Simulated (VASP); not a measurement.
# Si (Fd-3m) in VASP: relaxation of cell and atoms with LDA

Aim: the relaxation of cell and atoms of Si with LDA.

All numbers are computed with VASP 6.6.1; they aren't measurements. Logs are shortened: lines on timing, memory, paths and dates and some standing lists are left out, and cuts for length are marked.

### Step 1. The cell of the first run

Symmetry: Fd-3m, No. 227, cubic system. The conventional cell has a = 5.430 Å, b = 5.430 Å, c = 5.430 Å, α = 90.00°, β = 90.00°, γ = 90.00°. Si (site symmetry -43m) has 4 Si at 2.35 Å within 3.1 Å.

### Step 2. Relaxation of cell and atoms, LDA

Input file INCAR:

```
PREC     = Accurate       # precision mode
ENCUT    = 500            # plane-wave cutoff, eV
EDIFF    = 1E-7           # SCF threshold, eV
ISMEAR   = 0              # smearing method
SIGMA    = 0.01           # smearing width, eV
LREAL    = False          # projectors in reciprocal space
LASPH    = True           # aspherical terms in the spheres
NELM     = 120            # most SCF steps
ALGO     = Normal         # electronic algorithm
ISIF     = 3              # what is computed and relaxed
LWAVE    = False          # write WAVECAR
LCHARG   = False          # write CHGCAR
IBRION   = 2              # ionic algorithm
NSW      = 80             # ionic steps
EDIFFG   = -0.005         # ionic threshold
GGA_COMPAT= False        
NELMIN   = 4
```

Input file KPOINTS:

```
Automatic mesh
0
Gamma
  10 10 10
```

Input file POSCAR:

```
Si
1.0
    0.0000000000      2.7150000000      2.7150000000
    2.7150000000      0.0000000000      2.7150000000
    2.7150000000      2.7150000000      0.0000000000
Si
2
Direct
    0.0000000000      0.0000000000      0.0000000000
    0.2500000000      0.2500000000      0.2500000000
```

Potentials or basis: VASP PAW LDA potentials, release 64 (Si).

Run with:

```console
$ cat potpaw_LDA.64/Si/POTCAR > POTCAR
$ mpirun -np 1 vasp_std > vasp.out
```

OUTCAR:

```text
PREC = Accurate
   ENCUT = 500
   EDIFF = 1E-7
   ISMEAR = 0
   LREAL = False
   LASPH = True
   NELM = 120
   ISIF = 3
   IBRION = 2
   NSW = 80
   EDIFFG = -0.005
   NELMIN = 4

 ion  position               nearest neighbor table
   1  0.000  0.000  0.000-   2 2.35   2 2.35   2 2.35   2 2.35
   2  0.250  0.250  0.250-   1 2.35   1 2.35   1 2.35   1 2.35

  LATTYP: Found a face centered cubic cell.
 ALAT       =     5.4300000000

  Lattice vectors:

 A1 = (   0.0000000000,   2.7150000000,   2.7150000000)
 A2 = (   2.7150000000,   0.0000000000,   2.7150000000)
 A3 = (   2.7150000000,   2.7150000000,   0.0000000000)

Analysis of symmetry for initial positions (statically):
=====================================================================
 Subroutine PRICEL returns:
 Original cell was already a primitive cell.

 Routine SETGRP: Setting up the symmetry group for a
 face centered cubic supercell.

 Subroutine GETGRP returns: Found 48 space group operations
 (whereof 24 operations were pure point group operations)
 out of a pool of 48 trial point group operations.

The static configuration has the point symmetry T_d .
 The point group associated with its full space group is O_h .

Analysis of symmetry for dynamics (positions and initial velocities):
=====================================================================
 Subroutine PRICEL returns:
 Original cell was already a primitive cell.

 Routine SETGRP: Setting up the symmetry group for a
 face centered cubic supercell.

 Subroutine GETGRP returns: Found 48 space group operations
 (whereof 24 operations were pure point group operations)
 out of a pool of 48 trial point group operations.

The dynamic configuration has the point symmetry T_d .
 The point group associated with its full space group is O_h .

 Subroutine INISYM returns: Found 48 space group operations
 (whereof 24 operations are pure point group operations),
 and found     1 'primitive' translations

----------------------------------------------------------------------------------------

                                     Primitive cell

  volume of cell :      40.0258

  direct lattice vectors                    reciprocal lattice vectors
     0.000000000  2.715000000  2.715000000    -0.184162063  0.184162063  0.184162063
     2.715000000  0.000000000  2.715000000     0.184162063 -0.184162063  0.184162063
     2.715000000  2.715000000  0.000000000     0.184162063  0.184162063 -0.184162063

[... 99 lines left out ...]
   EFERMI_NEDOS =   21; number of points for ismear=-14 and -15
   IALGO  =     38    algorithm
   IMIX   =      4    mixing-type and parameters
     AMIX     =   0.40;   BMIX     =  1.00
     AMIX_MAG =   1.60;   BMIX_MAG =  1.00
  volume/ion in A,a.u.               =      20.01       135.05
  Fermi-wavevector in a.u.,A,eV,Ry     =   0.957176  1.808800 12.465458  0.916185
  Thomas-Fermi vector in A             =   2.086170
   LORBIT       =      0    0 simple, 1 ext, 2 COOP (PROOUT), +10 PAW based schemes
   GGA     = CA    functional components
   LHFCALC =     F    Hartree Fock is set to
   AEXX    =    0.0000 exact exchange contribution
   IVDW    =     0    specifies the selected vdW correction
   LEPSILON=     F    determine dielectric tensor
   LRPA    =     F    only Hartree local field effects (RPA)
 conjugate gradient relaxation of ions
 non-spin polarized calculation
 Gauss-broadening in eV      SIGMA  =   0.01
  energy-cutoff  :      500.00
  volume of cell :       40.03
 maximum number of plane-waves:      1034
   NGX = 13   NGY = 13   NGZ = 13

--------------------------------------- Ionic step        1  -------------------------------------------

 number of electron       8.0000001 magnetization

 Free energy of the ion-electron system (eV)
  ---------------------------------------------------
  ext. energy  EPLUGINS =         0.00000000
  ---------------------------------------------------
  free energy    TOTEN  =       -11.91643426 eV

  energy without entropy =      -11.91643426  energy(sigma->0) =      -11.91643426

------------------------ aborting loop because EDIFF is reached ----------------------------------------

  FORCE on cell =-STRESS in cart. coord.  units (eV):
  Direction    XX          YY          ZZ          XY          YZ          ZX
  --------------------------------------------------------------------------------------
  -------------------------------------------------------------------------------------
  Total       -0.3523309     -0.3523309     -0.3523309     -0.0000000     -0.0000000      0.0000000
  in kB      -14.1033331    -14.1033331    -14.1033331     -0.0000000     -0.0000000      0.0000000
  external PRESSURE =     -14.1033331 kB  Pullay stress =       0.0000000 kB
[... 59 lines left out ...]
--------------------------------------- Ionic step        3  -------------------------------------------

 number of electron       8.0000001 magnetization

 Free energy of the ion-electron system (eV)
  ---------------------------------------------------
  ext. energy  EPLUGINS =         0.00000000
  ---------------------------------------------------
  free energy    TOTEN  =       -11.91910483 eV

  energy without entropy =      -11.91910483  energy(sigma->0) =      -11.91910483

 E-fermi :   6.0114     XC(G=0):  -9.6638

 val. band max:        5.9285348613   @ k =   0.0000   0.0000   0.0000
 cond. band min:       6.3818318655   @ k =   0.4000   0.4000   0.0000
 fundamental gap:      0.4532970042
 Fermi energy:         6.0114388499

 k-point     1 :       0.0000    0.0000    0.0000
  band No.  band energies     occupation
      1      -6.1348      2.00000
      2       5.9285      2.00000
      3       5.9285      2.00000
      4       5.9285      2.00000
      5       8.4591      0.00000
      6       8.4591      0.00000
      7       8.4591      0.00000
      8       9.3152      0.00000
[... 243 lines left out ...]
 k-point    24 :       0.4000    0.3000    0.0000
  band No.  band energies     occupation
      1      -3.9427      2.00000
      2       0.4868      2.00000
      3       3.0156      2.00000
      4       3.4576      2.00000
      5       6.8666      0.00000
      6       8.0607      0.00000
      7      12.8759      0.00000
      8      12.9917      0.00000

 [... further k-points ...]

------------------------ aborting loop because EDIFF is reached ----------------------------------------

  FORCE on cell =-STRESS in cart. coord.  units (eV):
  Direction    XX          YY          ZZ          XY          YZ          ZX
  --------------------------------------------------------------------------------------
  -------------------------------------------------------------------------------------
  Total       -0.0002310     -0.0002310     -0.0002310      0.0000000      0.0000000      0.0000000
  in kB       -0.0093880     -0.0093880     -0.0093880      0.0000000      0.0000000      0.0000000
  external PRESSURE =      -0.0093880 kB  Pullay stress =       0.0000000 kB
[... 17 lines left out ...]
  FREE ENERGIE OF THE ION-ELECTRON SYSTEM (eV)
  ---------------------------------------------------
  free  energy   TOTEN  =       -11.9191048334 eV

  energy  without entropy=      -11.9191048334  energy(sigma->0) =      -11.91910483

 reached required accuracy - stopping structural energy minimisation
```

OSZICAR:

```text
N       E                     dE             d eps       ncg     rms          rms(c)
DAV:   1     0.621740978574E+01    0.62174E+01   -0.32392E+03   752   0.750E+02
DAV:   2    -0.119211621057E+02   -0.18139E+02   -0.17167E+02  1184   0.810E+01
DAV:   3    -0.121764342221E+02   -0.25527E+00   -0.25527E+00   944   0.125E+01
DAV:   4    -0.121776767844E+02   -0.12426E-02   -0.12426E-02  1240   0.994E-01
[... 18 lines left out ...]
DAV:   2    -0.119193386487E+02    0.49801E-03   -0.50335E-04   968   0.154E-01    0.923E-02
DAV:   3    -0.119191067864E+02    0.23186E-03   -0.56415E-04   880   0.119E-01    0.229E-02
DAV:   4    -0.119191061173E+02    0.66904E-06   -0.55395E-06  1040   0.213E-02    0.195E-02
DAV:   5    -0.119191048354E+02    0.12819E-05   -0.33332E-07   904   0.452E-03    0.135E-03
DAV:   6    -0.119191048334E+02    0.20128E-08   -0.81187E-09   488   0.815E-04
   3 F= -.11919105E+02 E0= -.11919105E+02  d E =-.267057E-02
```

CONTCAR:

```text
Si
   1.00000000000000
    -0.0000000000000000    2.7014109721150179    2.7014109721150179
     2.7014109721150179   -0.0000000000000000    2.7014109721150179
     2.7014109721150179    2.7014109721150179   -0.0000000000000000
  Si
     2
Direct
     0.0000000000000000    0.0000000000000000    0.0000000000000000
     0.2500000000000000    0.2500000000000000    0.2500000000000000

  0.00000000E+00  0.00000000E+00  0.00000000E+00
  0.00000000E+00  0.00000000E+00  0.00000000E+00
```

It took 28 s on 1 thread of Intel Xeon 8481C, shared host; peak memory 0.13 GiB.

What came out:

| Property | Result |
| --- | --- |
| Free energy | -11.9191 eV |
| Relaxed volume | 19.71 Å³/atom |
| Relaxed cell | a = 3.820 Å, b = 3.820 Å, c = 3.820 Å, α = 60.00°, β = 60.00°, γ = 60.00° |
| Space group after relaxing (to 0.1 Å) | Fd-3m (No. 227) |
| Energy gained by relaxing | 1.3 meV/atom |
| Ionic steps | 3 |
| Pressure after relaxing | 0.0 GPa |
| Band gap on the k mesh | 0.45 eV (least direct gap 2.53 eV) |

Step by step:
```csv
step,energy change (eV),largest force (eV/Å),pressure (GPa),volume (Å³)
1,0.0000,0.0000,-1.41,40.03
2,-0.0013,0.0000,1.04,39.01
3,-0.0027,0.0000,0.00,39.43
```

Final structure:
```
Si
1.0
     0.00000    2.70141    2.70141
     2.70141    0.00000    2.70141
     2.70141    2.70141    0.00000
Si
2
Direct
  0.00000 0.00000 0.00000
  0.25000 0.25000 0.25000
```

A k mesh can miss the band edges.
